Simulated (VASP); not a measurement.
# Cd2SeS (an interface model) in VASP: single point with PBE

Aim: the single point of Cd2SeS (an interface model) with PBE.

Everything below comes from runs of VASP 6.6.1. Logs are shortened: lines on timing, memory, paths and dates and some standing lists are left out, and cuts for length are marked.

## (1) The cell of the first run

The cell holds layers of an interface, 16 atoms: a = 4.386 Å, b = 7.148 Å, c = 14.562 Å, α = 90.00°, β = 90.00°, γ = 90.00°.

## (2) Single point, PBE

The input, INCAR:

```
PREC = Accurate
ENCUT = 400
EDIFF = 1E-6
ISMEAR = 0
SIGMA = 0.03
LREAL = F
LASPH = T
NELM = 120
ALGO = Normal
ISIF = 2
LWAVE = F
LCHARG = F
GGA = PE
NBANDS = 86
GGA_COMPAT = F
```

The input, KPOINTS:

```
regular mesh
0
Gamma
  6 4 2
```

The input, POSCAR:

```
Cd2SeS
1.0
    4.3863318214      0.0000000000      0.0000000000
    0.0000000000      7.1477029439      0.0000000000
    0.0000000000      0.0000000000     14.5617733843
Cd S Se
8 4 4
Direct
    0.5000000000     -0.0105059616      0.0015658305
    1.0000000000      0.4903956700      0.0776406846
    1.0000000000     -0.0096043300      0.2401472050
    0.5000000000      0.4894940384      0.3162220591
    0.5000000000      0.0061559939      0.4817405197
    1.0000000000      0.5044909194      0.5743587455
    1.0000000000      0.0044909194      0.7434291442
    0.5000000000      0.5061559939      0.8360473700
    0.5000000000      0.6225788967      0.0035136116
    1.0000000000      0.1222041231      0.0749570802
    1.0000000000      0.6222041231      0.2428308095
    0.5000000000      0.1225788967      0.3142742780
    0.5000000000      0.6283784479      0.4875485919
    1.0000000000      0.1283019106      0.5694909824
    1.0000000000      0.6283019106      0.7482969072
    0.5000000000      0.1283784479      0.8302392978
```

Potentials or basis: VASP PAW PBE potentials, release 64 (Cd, S, Se).

Run with:

```console
$ cat potpaw_PBE.64/Cd/POTCAR potpaw_PBE.64/S/POTCAR potpaw_PBE.64/Se/POTCAR > POTCAR
$ mpirun -np 1 vasp_std > vasp.out
```

OUTCAR:

```text
PREC = Accurate
   ENCUT = 400
   EDIFF = 1E-6
   ISMEAR = 0
   LREAL = F
   LASPH = T
   NELM = 120
   ISIF = 2
   GGA = PE

 ion  position               nearest neighbor table
   1  0.500  0.989  0.002-  10 2.62  10 2.62   9 2.62  16 2.69
   2  0.000  0.490  0.078-  11 2.58   9 2.62   9 2.62  10 2.63
   3  0.000  0.990  0.240-  10 2.58  12 2.62  12 2.62  11 2.63
   4  0.500  0.489  0.316-  11 2.62  11 2.62  12 2.62  13 2.69
   5  0.500  0.006  0.482-  12 2.58  14 2.68  14 2.68  13 2.70
   6  0.000  0.504  0.574-  13 2.68  13 2.68  15 2.68  14 2.69
[... 8 lines left out ...]
  15  0.000  0.628  0.748-   6 2.68   8 2.68   8 2.68   7 2.69
  16  0.500  0.128  0.830-   7 2.68   7 2.68   1 2.69   8 2.70

  LATTYP: Found a simple orthorhombic cell.
 ALAT       =     4.3863318214
 B/A-ratio  =     1.6295399516
 C/A-ratio  =     3.3198066123

  Lattice vectors:

 A1 = (   4.3863318214,   0.0000000000,   0.0000000000)
 A2 = (   0.0000000000,   7.1477029439,   0.0000000000)
 A3 = (   0.0000000000,   0.0000000000,  14.5617733843)

Analysis of symmetry for initial positions (statically):
=====================================================================
 Subroutine PRICEL returns:
 Original cell was already a primitive cell.

 Routine SETGRP: Setting up the symmetry group for a
 simple orthorhombic supercell.

 Subroutine GETGRP returns: Found  4 space group operations
 (whereof  2 operations were pure point group operations)
 out of a pool of  8 trial point group operations.

The static configuration has the point symmetry C_1h.
 The point group associated with its full space group is C_2v.

Analysis of symmetry for dynamics (positions and initial velocities):
=====================================================================
 Subroutine PRICEL returns:
 Original cell was already a primitive cell.

 Routine SETGRP: Setting up the symmetry group for a
 simple orthorhombic supercell.

 Subroutine GETGRP returns: Found  4 space group operations
 (whereof  2 operations were pure point group operations)
 out of a pool of  8 trial point group operations.

The dynamic configuration has the point symmetry C_1h.
 The point group associated with its full space group is C_2v.

 Subroutine INISYM returns: Found  4 space group operations
 (whereof  2 operations are pure point group operations),
 and found     1 'primitive' translations

----------------------------------------------------------------------------------------

                                     Primitive cell

  volume of cell :     456.5436

  direct lattice vectors                    reciprocal lattice vectors
     4.386331821  0.000000000  0.000000000     0.227980928  0.000000000  0.000000000
     0.000000000  7.147702944  0.000000000     0.000000000  0.139905087  0.000000000
     0.000000000  0.000000000 14.561773384     0.000000000  0.000000000  0.068672954

  length of vectors
     4.386331821  7.147702944 14.561773384     0.227980928  0.139905087  0.068672954

  position of ions in fractional coordinates (direct lattice)
     0.500000000  0.989494038  0.001565830
     0.000000000  0.490395670  0.077640685
     0.000000000  0.990395670  0.240147205
     0.500000000  0.489494038  0.316222059
     0.500000000  0.006155994  0.481740520
     0.000000000  0.504490919  0.574358745
[... 8 lines left out ...]
     0.000000000  0.628301911  0.748296907
     0.500000000  0.128378448  0.830239298

  ion indices of the primitive-cell ions
   primitive index   ion index
                 1           1
                 2           2
                 3           3
                 4           4
                 5           5
                 6           6
[... 8 lines left out ...]
                15          15
                16          16

----------------------------------------------------------------------------------------

 KPOINTS: regular mesh

Automatic generation of k-mesh.
 Grid dimensions read from file:
 generate k-points for:    6    4    2

 Generating k-lattice:

  Cartesian coordinates                     Fractional coordinates (reciprocal lattice)
     0.037996821  0.000000000  0.000000000     0.166666667  0.000000000  0.000000000
     0.000000000  0.034976272  0.000000000     0.000000000  0.250000000  0.000000000
     0.000000000  0.000000000  0.034336477     0.000000000  0.000000000  0.500000000

  Length of vectors
     0.037996821  0.034976272  0.034336477

  Shift w.r.t. Gamma in fractional coordinates (k-lattice)
     0.000000000  0.000000000  0.000000000

 Subroutine IBZKPT returns following result:
 ===========================================

 Found     24 irreducible k-points:

 Following reciprocal coordinates:
            Coordinates               Weight
  0.000000  0.000000  0.000000      1.000000
  0.166667  0.000000  0.000000      2.000000
  0.333333  0.000000  0.000000      2.000000
  0.500000  0.000000  0.000000      1.000000
  0.000000  0.250000  0.000000      2.000000
  0.166667  0.250000  0.000000      4.000000
[... 16 lines left out ...]
  0.333333  0.500000  0.500000      2.000000
  0.500000  0.500000  0.500000      1.000000
   k-points           NKPTS =     24   k-points in BZ     NKDIM =     24   number of bands    NBANDS=     86
   number of dos      NEDOS =    301   number of ions     NIONS =     16
   total plane-waves  NPLWV = 138240
   dimension x,y,z NGX =    30 NGY =   48 NGZ =   96
   dimension x,y,z NGXF=    60 NGYF=   96 NGZF=  192
   ions per type =               8   4   4
   NGX,Y,Z   is equivalent  to a cutoff of  11.37, 11.16, 10.96 a.u.
   NGXF,Y,Z  is equivalent  to a cutoff of  22.74, 22.33, 21.92 a.u.
 SYSTEM =  unknown system
   PREC   = accura    normal or accurate (medium, high low for compatibility)
   ISTART =      0    job   : 0-new  1-cont  2-samecut
   ICHARG =      2    charge: 1-file 2-atom 10-const
   ISPIN  =      1    spin polarized calculation?
   LNONCOLLINEAR =      F non collinear calculations
   LSORBIT =      F    spin-orbit coupling
   LASPH  =      T    aspherical Exc in radial PAW
   ENCUT  =  400.0 eV  29.40 Ry    5.42 a.u.   7.15 11.66 23.75*2*pi/ulx,y,z
   NELM   =    120;   NELMIN=  2; NELMDL= -5     # of ELM steps
   EDIFF  = 0.1E-05   stopping-criterion for ELM
   LREAL  =      F    real-space projection
   EDIFFG = 0.1E-04   stopping-criterion for IOM
   NSW    =      0    number of steps for IOM
   IBRION =     -1    ionic relax: 0-MD 1-quasi-New 2-CG
   NFREE  =      0    steps in history (QN), initial steepest desc. (CG)
   ISIF   =      2    stress and relaxation
   ISYM   =      2    0-nonsym 1-usesym 2-fastsym
   POTIM  = 0.5000    time-step for ionic-motion
   TEBEG  =    0.0;   TEEND  =   0.0 temperature during run
   PSTRESS=    0.0 pullay stress
   NELECT =     144.0000    total number of electrons
   NUPDOWN=      -1.0000    fix difference up-down
   EMIN   =  10.00;   EMAX   =-10.00  energy-range for DOS
   EFERMI =   0.00;   METHOD = LEGACY
   ISMEAR =     0;   SIGMA  =   0.03  broadening in eV -4-tet -1-fermi 0-gaus
   EFERMI_NEDOS =   21; number of points for ismear=-14 and -15
   IALGO  =     38    algorithm
   IMIX   =      4    mixing-type and parameters
     AMIX     =   0.40;   BMIX     =  1.00
     AMIX_MAG =   1.60;   BMIX_MAG =  1.00
  volume/ion in A,a.u.               =      28.53       192.56
  Fermi-wavevector in a.u.,A,eV,Ry     =   1.114384  2.105881 16.896422  1.241852
  Thomas-Fermi vector in A             =   2.250979
   LORBIT       =      0    0 simple, 1 ext, 2 COOP (PROOUT), +10 PAW based schemes
   GGA     = PE    functional components
   LHFCALC =     F    Hartree Fock is set to
   AEXX    =    0.0000 exact exchange contribution
   IVDW    =     0    specifies the selected vdW correction
   LEPSILON=     F    determine dielectric tensor
   LRPA    =     F    only Hartree local field effects (RPA)
 non-spin polarized calculation
 Gauss-broadening in eV      SIGMA  =   0.03
  energy-cutoff  :      400.00
  volume of cell :      456.54
 maximum number of plane-waves:      8332
 NGX is ok and might be reduce to    30
   NGX = 15   NGY = 23   NGZ = 47

 number of electron     143.9999956 magnetization

 Free energy of the ion-electron system (eV)
  ---------------------------------------------------
  ext. energy  EPLUGINS =         0.00000000
  ---------------------------------------------------
  free energy    TOTEN  =       -46.37533611 eV

  energy without entropy =      -46.37533611  energy(sigma->0) =      -46.37533611

 E-fermi :   0.7927     XC(G=0):  -8.6684

 val. band max:        0.6119005946   @ k =   0.0000   0.0000   0.0000
 cond. band min:       1.2542496104   @ k =   0.0000   0.0000   0.0000
 fundamental gap:      0.6423490158
 Fermi energy:         0.7926652295

 k-point     1 :       0.0000    0.0000    0.0000
  band No.  band energies     occupation
      1     -11.5478      2.00000
      2     -11.3888      2.00000
      3     -11.3647      2.00000
      4     -11.2276      2.00000
      5     -11.1803      2.00000
      6     -11.1607      2.00000
[... 76 lines left out ...]
     83       5.8036      0.00000
     84       6.5151      0.00000

 k-point     2 :       0.1667    0.0000    0.0000
  band No.  band energies     occupation
      1     -11.4927      2.00000
      2     -11.3500      2.00000
      3     -11.3257      2.00000
      4     -11.2049      2.00000
      5     -11.1583      2.00000
      6     -11.1510      2.00000
[... 1903 lines left out ...]
     83       5.8280      0.00000
     84       5.8280      0.00000

 k-point    24 :       0.5000    0.5000    0.5000
  band No.  band energies     occupation
      1     -11.1992      2.00000
      2     -11.1992      2.00000
      3     -11.1804      2.00000
      4     -11.1804      2.00000
      5     -11.1172      2.00000
      6     -11.1172      2.00000
[... 76 lines left out ...]
     83       5.7839      0.00000
     84       5.7840      0.00000
 [bands above 84 left out]

------------------------ aborting loop because EDIFF is reached ----------------------------------------

  FORCE on cell =-STRESS in cart. coord.  units (eV):
  Direction    XX          YY          ZZ          XY          YZ          ZX
  --------------------------------------------------------------------------------------
  -------------------------------------------------------------------------------------
  Total       -4.6508299     -5.7502605     -0.7979197      0.0000000      0.0000000      0.0000000
  in kB      -16.3214521    -20.1797536     -2.8001901      0.0000000      0.0000000      0.0000000
  external PRESSURE =     -13.1004653 kB  Pullay stress =       0.0000000 kB

 VOLUME and BASIS-vectors are now :
 -----------------------------------------------------------------------------
  energy-cutoff  :      400.00
  volume of cell :      456.54
      direct lattice vectors                 reciprocal lattice vectors
     4.386331821  0.000000000  0.000000000     0.227980928  0.000000000  0.000000000
     0.000000000  7.147702944  0.000000000     0.000000000  0.139905087  0.000000000
     0.000000000  0.000000000 14.561773384     0.000000000  0.000000000  0.068672954

 POSITION                                       TOTAL-FORCE (eV/Angst)
 -----------------------------------------------------------------------------------
      2.19317      7.07261      0.02280         0.000000     -0.006033      0.006986
      0.00000      3.50520      1.13059         0.000000     -0.004447     -0.009533
      0.00000      7.07905      3.49697         0.000000     -0.004447      0.009533
      2.19317      3.49876      4.60475         0.000000     -0.006033     -0.006986
      2.19317      0.04400      7.01500         0.000000     -0.002101     -0.001129
      0.00000      3.60595      8.36368         0.000000      0.006748      0.002529
[... 8 lines left out ...]
      0.00000      4.49092     10.89653         0.000000     -0.005385     -0.002979
      2.19317      0.91761     12.08976         0.000000      0.003355     -0.003993
 -----------------------------------------------------------------------------------
    total drift:                                0.000000     -0.001425      0.000017

  FREE ENERGIE OF THE ION-ELECTRON SYSTEM (eV)
  ---------------------------------------------------
  free  energy   TOTEN  =       -46.3753361102 eV

  energy  without entropy=      -46.3753361102  energy(sigma->0) =      -46.37533611
```

Run time: 26 min. Hardware: 1 thread of Intel Xeon 8259CL, shared host; peak memory 0.67 GiB.

What came out:

| Quantity | Value |
| --- | --- |
| Free energy | -46.3753 eV |
| Pressure | -1.3 GPa |
| Largest force | 0.015 eV/Å |
| Band gap on the k mesh | 0.64 eV |

Forces on the atoms (eV/Å):
```
Cd   0.000 -0.006  0.007
Cd   0.000 -0.004 -0.010
Cd   0.000 -0.004  0.010
Cd   0.000 -0.006 -0.007
Cd   0.000 -0.002 -0.001
Cd   0.000  0.007  0.003
Cd   0.000  0.007 -0.003
Cd   0.000 -0.002  0.001
S    0.000  0.006  0.014
S    0.000  0.002  0.000
S    0.000  0.002  0.000
S    0.000  0.006 -0.014
Se   0.000  0.003  0.004
Se   0.000 -0.005  0.003
Se   0.000 -0.005 -0.003
Se   0.000  0.003 -0.004
```

Caveat: semilocal functionals underestimate gaps, and a narrow one can read as zero.
